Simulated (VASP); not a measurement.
# Ti2O3 (Pn-3m) in VASP: a series of runs

Ti2O3 is run at these levels: PBE; tasks: single point.

Program: VASP 6.6.1. These are calculated values, not measurements. Logs are shortened: lines on timing, memory, paths and dates and some standing lists are left out, and cuts for length are marked.

## 1. The cell of the first run

It takes space group Pn-3m (No. 224, cubic). The conventional cell has a = 4.672 Å, b = 4.672 Å, c = 4.672 Å, α = 90.00°, β = 90.00°, γ = 90.00°. Within 2.7 Å of Ti (site symmetry -3m) lie 6 O at 2.02 Å. Within 2.7 Å of O (site symmetry -42m) lie 4 Ti at 2.02 Å and 4 O at 2.34 Å.

## 2. Single point, PBE

INCAR reads:

```
SYSTEM = Ti2O3
  ALGO = Normal
  EDIFF = 1E-6
  ENCUT = 600
  GGA = PE
  GGA_COMPAT = .False.
  ISIF = 2
  ISMEAR = -1
  LASPH = .True.
  LCHARG = .False.
  LREAL = .False.
  LWAVE = .False.
  NBANDS = 53
  NELM = 120
  PREC = Accurate
  SIGMA = 0.06122561905347299
```

KPOINTS reads:

```
k-points
0
Gamma
  8 8 8
  0 0 0
```

POSCAR reads:

```
Ti2O3
1.0
    4.6724719063      0.0000000000      0.0000000000
    0.0000000000      4.6724719063      0.0000000000
    0.0000000000      0.0000000000      4.6724719063
Ti O
4 6
Direct
    0.2500000000      0.2500000000      0.2500000000
    0.7500000000      0.7500000000      0.2500000000
    0.7500000000      0.2500000000      0.7500000000
    0.2500000000      0.7500000000      0.7500000000
    0.5000000000      0.0000000000      0.0000000000
    0.0000000000      0.5000000000      0.0000000000
    0.0000000000      0.0000000000      0.5000000000
    0.5000000000      0.5000000000      0.0000000000
    0.5000000000      0.0000000000      0.5000000000
    0.0000000000      0.5000000000      0.5000000000
```

Potentials or basis: VASP PAW PBE potentials, release 64 (Ti_sv, O).

Launch:

```
$ cat potpaw_PBE.64/Ti_sv/POTCAR potpaw_PBE.64/O/POTCAR > POTCAR
$ mpirun -np 1 vasp_std > vasp.out
```

OUTCAR:

```text
SYSTEM = Ti2O3
   EDIFF = 1E-6
   ENCUT = 600
   GGA = PE
   ISIF = 2
   ISMEAR = -1
   LASPH = .True.
   LREAL = .False.
   NELM = 120
   PREC = Accurate

 ion  position               nearest neighbor table
   1  0.250  0.250  0.250-   5 2.02   6 2.02   7 2.02   8 2.02   9 2.02  10 2.02
   2  0.750  0.750  0.250-   5 2.02   6 2.02   7 2.02   8 2.02   9 2.02  10 2.02
   3  0.750  0.250  0.750-   5 2.02   6 2.02   7 2.02   8 2.02   9 2.02  10 2.02
   4  0.250  0.750  0.750-   5 2.02   6 2.02   7 2.02   8 2.02   9 2.02  10 2.02
   5  0.500  0.000  0.000-   1 2.02   2 2.02   3 2.02   4 2.02
   6  0.000  0.500  0.000-   1 2.02   2 2.02   3 2.02   4 2.02
   7  0.000  0.000  0.500-   1 2.02   2 2.02   3 2.02   4 2.02
   8  0.500  0.500  0.000-   1 2.02   2 2.02   3 2.02   4 2.02
   9  0.500  0.000  0.500-   1 2.02   2 2.02   3 2.02   4 2.02
  10  0.000  0.500  0.500-   1 2.02   2 2.02   3 2.02   4 2.02

  LATTYP: Found a simple cubic cell.
 ALAT       =     4.6724719063

  Lattice vectors:

 A1 = (   4.6724719063,   0.0000000000,   0.0000000000)
 A2 = (   0.0000000000,   4.6724719063,   0.0000000000)
 A3 = (   0.0000000000,   0.0000000000,   4.6724719063)

Analysis of symmetry for initial positions (statically):
=====================================================================
 Subroutine PRICEL returns:
 Original cell was already a primitive cell.

 Routine SETGRP: Setting up the symmetry group for a
 simple cubic supercell.

 Subroutine GETGRP returns: Found 48 space group operations
 (whereof 24 operations were pure point group operations)
 out of a pool of 48 trial point group operations.

The static configuration has the point symmetry T_d .
 The point group associated with its full space group is O_h .

Analysis of symmetry for dynamics (positions and initial velocities):
=====================================================================
 Subroutine PRICEL returns:
 Original cell was already a primitive cell.

 Routine SETGRP: Setting up the symmetry group for a
 simple cubic supercell.

 Subroutine GETGRP returns: Found 48 space group operations
 (whereof 24 operations were pure point group operations)
 out of a pool of 48 trial point group operations.

The dynamic configuration has the point symmetry T_d .
 The point group associated with its full space group is O_h .

 Subroutine INISYM returns: Found 48 space group operations
 (whereof 24 operations are pure point group operations),
 and found     1 'primitive' translations

----------------------------------------------------------------------------------------

                                     Primitive cell

  volume of cell :     102.0094

  direct lattice vectors                    reciprocal lattice vectors
     4.672471906  0.000000000  0.000000000     0.214019478  0.000000000  0.000000000
     0.000000000  4.672471906  0.000000000     0.000000000  0.214019478  0.000000000
     0.000000000  0.000000000  4.672471906     0.000000000  0.000000000  0.214019478

  length of vectors
     4.672471906  4.672471906  4.672471906     0.214019478  0.214019478  0.214019478

  position of ions in fractional coordinates (direct lattice)
     0.250000000  0.250000000  0.250000000
     0.750000000  0.750000000  0.250000000
     0.750000000  0.250000000  0.750000000
     0.250000000  0.750000000  0.750000000
     0.500000000  0.000000000  0.000000000
     0.000000000  0.500000000  0.000000000
     0.000000000  0.000000000  0.500000000
     0.500000000  0.500000000  0.000000000
     0.500000000  0.000000000  0.500000000
     0.000000000  0.500000000  0.500000000

  ion indices of the primitive-cell ions
   primitive index   ion index
                 1           1
                 2           2
                 3           3
                 4           4
                 5           5
                 6           6
                 7           7
                 8           8
                 9           9
                10          10

----------------------------------------------------------------------------------------

 KPOINTS: k-points

Automatic generation of k-mesh.
 Grid dimensions read from file:
 generate k-points for:    8    8    8

 Generating k-lattice:

  Cartesian coordinates                     Fractional coordinates (reciprocal lattice)
     0.026752435  0.000000000  0.000000000     0.125000000  0.000000000  0.000000000
     0.000000000  0.026752435  0.000000000     0.000000000  0.125000000  0.000000000
     0.000000000  0.000000000  0.026752435     0.000000000  0.000000000  0.125000000

  Length of vectors
     0.026752435  0.026752435  0.026752435

  Shift w.r.t. Gamma in fractional coordinates (k-lattice)
     0.000000000  0.000000000  0.000000000

 Subroutine IBZKPT returns following result:
 ===========================================

 Found     35 irreducible k-points:

 Following reciprocal coordinates:
            Coordinates               Weight
  0.000000  0.000000  0.000000      1.000000
  0.125000  0.000000  0.000000      6.000000
  0.250000  0.000000  0.000000      6.000000
  0.375000  0.000000  0.000000      6.000000
  0.500000  0.000000  0.000000      3.000000
  0.125000  0.125000  0.000000     12.000000
[... 16 lines left out ...]
  0.375000  0.375000  0.125000     24.000000
  0.500000  0.375000  0.125000     24.000000
 [... further k-points ...]
   k-points           NKPTS =     35   k-points in BZ     NKDIM =     35   number of bands    NBANDS=     53
   number of dos      NEDOS =    301   number of ions     NIONS =     10
   total plane-waves  NPLWV =  64000
   dimension x,y,z NGX =    40 NGY =   40 NGZ =   40
   dimension x,y,z NGXF=    80 NGYF=   80 NGZF=   80
   ions per type =               4   6
   NGX,Y,Z   is equivalent  to a cutoff of  14.23, 14.23, 14.23 a.u.
   NGXF,Y,Z  is equivalent  to a cutoff of  28.46, 28.46, 28.46 a.u.
 SYSTEM =  Ti2O3
   PREC   = accura    normal or accurate (medium, high low for compatibility)
   ISTART =      0    job   : 0-new  1-cont  2-samecut
   ICHARG =      2    charge: 1-file 2-atom 10-const
   ISPIN  =      1    spin polarized calculation?
   LNONCOLLINEAR =      F non collinear calculations
   LSORBIT =      F    spin-orbit coupling
   LASPH  =      T    aspherical Exc in radial PAW
   ENCUT  =  600.0 eV  44.10 Ry    6.64 a.u.   9.33  9.33  9.33*2*pi/ulx,y,z
   NELM   =    120;   NELMIN=  2; NELMDL= -5     # of ELM steps
   EDIFF  = 0.1E-05   stopping-criterion for ELM
   LREAL  =      F    real-space projection
   EDIFFG = 0.1E-04   stopping-criterion for IOM
   NSW    =      0    number of steps for IOM
   IBRION =     -1    ionic relax: 0-MD 1-quasi-New 2-CG
   NFREE  =      0    steps in history (QN), initial steepest desc. (CG)
   ISIF   =      2    stress and relaxation
   ISYM   =      2    0-nonsym 1-usesym 2-fastsym
   POTIM  = 0.5000    time-step for ionic-motion
   TEBEG  =    0.0;   TEEND  =   0.0 temperature during run
   PSTRESS=    0.0 pullay stress
   NELECT =      84.0000    total number of electrons
   NUPDOWN=      -1.0000    fix difference up-down
   EMIN   =  10.00;   EMAX   =-10.00  energy-range for DOS
   EFERMI =   0.00;   METHOD = LEGACY
   ISMEAR =    -1;   SIGMA  =   0.06  broadening in eV -4-tet -1-fermi 0-gaus
   EFERMI_NEDOS =   21; number of points for ismear=-14 and -15
   IALGO  =     38    algorithm
   IMIX   =      4    mixing-type and parameters
     AMIX     =   0.40;   BMIX     =  1.00
     AMIX_MAG =   1.60;   BMIX_MAG =  1.00
  volume/ion in A,a.u.               =      10.20        68.84
  Fermi-wavevector in a.u.,A,eV,Ry     =   1.534456  2.899702 32.035686  2.354557
  Thomas-Fermi vector in A             =   2.641382
   LORBIT       =      0    0 simple, 1 ext, 2 COOP (PROOUT), +10 PAW based schemes
   GGA     = PE    functional components
   LHFCALC =     F    Hartree Fock is set to
   AEXX    =    0.0000 exact exchange contribution
   IVDW    =     0    specifies the selected vdW correction
   LEPSILON=     F    determine dielectric tensor
   LRPA    =     F    only Hartree local field effects (RPA)
 non-spin polarized calculation
  energy-cutoff  :      600.00
  volume of cell :      102.01
 maximum number of plane-waves:      3448
 NGX is ok and might be reduce to    40
   NGX = 19   NGY = 19   NGZ = 19

 number of electron      84.0000019 magnetization

 Free energy of the ion-electron system (eV)
  ---------------------------------------------------
  ext. energy  EPLUGINS =         0.00000000
  ---------------------------------------------------
  free energy    TOTEN  =       -86.48378979 eV

  energy without entropy =      -86.43762664  energy(sigma->0) =      -86.46070821

 E-fermi :   9.0495     XC(G=0): -11.9219

 val. band max:        9.0401555135   @ k =   0.1250   0.1250   0.0000
 cond. band min:       9.0819856673   @ k =   0.5000   0.3750   0.2500
 fundamental gap:      0.0418301539
 Fermi energy:         9.0495141526

 k-point     1 :       0.0000    0.0000    0.0000
  band No.  band energies     occupation
      1     -49.5729      2.00000
      2     -49.5284      2.00000
      3     -49.5284      2.00000
      4     -49.5284      2.00000
      5     -26.1686      2.00000
      6     -26.1686      2.00000
[... 45 lines left out ...]
     52      10.7647      0.00000
     53      11.1646      0.00000

 k-point     2 :       0.1250    0.0000    0.0000
  band No.  band energies     occupation
      1     -49.5713      2.00000
      2     -49.5301      2.00000
      3     -49.5284      2.00000
      4     -49.5284      2.00000
      5     -26.1578      2.00000
      6     -26.1554      2.00000
[... 45 lines left out ...]
     52      10.7422      0.00000
     53      11.2474      0.00000
[... 1174 lines left out ...]
     52      10.4151      0.00000
     53      11.5570      0.00000

 k-point    24 :       0.5000    0.3750    0.1250
  band No.  band energies     occupation
      1     -49.5439      2.00000
      2     -49.5433      2.00000
      3     -49.5359      2.00000
      4     -49.5348      2.00000
      5     -26.0592      2.00000
      6     -26.0516      2.00000
[... 45 lines left out ...]
     52      10.3027      0.00000
     53      11.5489      0.00000

 [... further k-points ...]

------------------------ aborting loop because EDIFF is reached ----------------------------------------

  FORCE on cell =-STRESS in cart. coord.  units (eV):
  Direction    XX          YY          ZZ          XY          YZ          ZX
  --------------------------------------------------------------------------------------
  -------------------------------------------------------------------------------------
  Total        9.5982103      9.5982103      9.5982103      0.0000000      0.0000000      0.0000000
  in kB      150.7511887    150.7511887    150.7511887      0.0000000      0.0000000      0.0000000
  external PRESSURE =     150.7511887 kB  Pullay stress =       0.0000000 kB

 VOLUME and BASIS-vectors are now :
 -----------------------------------------------------------------------------
  energy-cutoff  :      600.00
  volume of cell :      102.01
      direct lattice vectors                 reciprocal lattice vectors
     4.672471906  0.000000000  0.000000000     0.214019478  0.000000000  0.000000000
     0.000000000  4.672471906  0.000000000     0.000000000  0.214019478  0.000000000
     0.000000000  0.000000000  4.672471906     0.000000000  0.000000000  0.214019478

 POSITION                                       TOTAL-FORCE (eV/Angst)
 -----------------------------------------------------------------------------------
      1.16812      1.16812      1.16812         0.000000      0.000000      0.000000
      3.50435      3.50435      1.16812         0.000000     -0.000000      0.000000
      3.50435      1.16812      3.50435        -0.000000      0.000000     -0.000000
      1.16812      3.50435      3.50435         0.000000      0.000000     -0.000000
      2.33624      0.00000      0.00000        -0.000000     -0.000000     -0.000000
      0.00000      2.33624      0.00000        -0.000000     -0.000000     -0.000000
      0.00000      0.00000      2.33624        -0.000000     -0.000000     -0.000000
      2.33624      2.33624      0.00000         0.000000     -0.000000     -0.000000
      2.33624      0.00000      2.33624        -0.000000     -0.000000     -0.000000
      0.00000      2.33624      2.33624        -0.000000     -0.000000     -0.000000
 -----------------------------------------------------------------------------------
    total drift:                               -0.000000      0.000000     -0.000000

  FREE ENERGIE OF THE ION-ELECTRON SYSTEM (eV)
  ---------------------------------------------------
  free  energy   TOTEN  =       -86.4837897859 eV

  energy  without entropy=      -86.4376266439  energy(sigma->0) =      -86.46070821
```

It took 7.9 min on 1 thread of Oxide Virtual Turin-like, shared host; peak memory 0.3 GiB.

What came out:

| Item | Value |
| --- | --- |
| Free energy | -86.4838 eV |
| Pressure | 15.1 GPa |
| Band gap on the k mesh | zero (bands 42 and 43 overlap by 0.31 eV) |

Caveat: the cell stands under pressure; semilocal functionals often make such compounds metallic where correlation or magnetic order opens a gap, which also shifts bond lengths.

## 3. Single point, PBE

INCAR reads:

```
  PREC = Accurate
  ENCUT = 600
  EDIFF = 1E-6
  ISMEAR = -1
  SIGMA = 0.06122561905347299
  LREAL = False
  LASPH = True
  NELM = 120
  ALGO = Normal
  ISIF = 2
  LWAVE = False
  LCHARG = False
  GGA = PE
  NBANDS = 53
  GGA_COMPAT = False
```

KPOINTS reads:

```
Automatic mesh
0
Gamma
  8 8 8
```

POSCAR is that of step 2.

Potentials or basis: VASP PAW PBE potentials, release 64 (Ti_sv, O).

Launch:

```
$ cat potpaw_PBE.64/Ti_sv/POTCAR potpaw_PBE.64/O/POTCAR > POTCAR
$ mpirun -np 1 vasp_std > vasp.out
```

Wall time 5 min (1 thread of Oxide Virtual Turin-like, shared host); peak memory 0.3 GiB.

Results (log left out):

```
Free energy            : -86.4838 eV
Pressure               : 15.1 GPa
Band gap on the k mesh : zero (bands 42 and 43 overlap by 0.31 eV)
```

Levels at points of the mesh, in eV from the Fermi level:
| k point | band 39 | band 40 | band 41 | band 42 | band 43 | band 44 | band 45 | band 46 |
| --- | --- | --- | --- | --- | --- | --- | --- | --- |
| (0.00, 0.00, 0.00) | -2.21 | -2.21 | -2.21 | -0.18 | -0.18 | -0.18 | 0.07 | 0.07 |
| (0.50, 0.00, 0.00) | -2.38 | -2.38 | -1.33 | -1.33 | 0.45 | 0.45 | 0.46 | 0.46 |
| (0.50, 0.50, 0.00) | -3.06 | -3.06 | -0.55 | -0.55 | 0.12 | 0.12 | 0.30 | 0.30 |
| (0.50, 0.50, 0.50) | -4.43 | -4.43 | -1.26 | 0.11 | 0.11 | 0.11 | 0.39 | 0.39 |

Caveat: the cell stands under pressure; semilocal functionals often make such compounds metallic where correlation or magnetic order opens a gap, which also shifts bond lengths.

[end of part 1 of 2]

The gap in the log of VASP goes by the Fermi energy; the results here count the filled bands.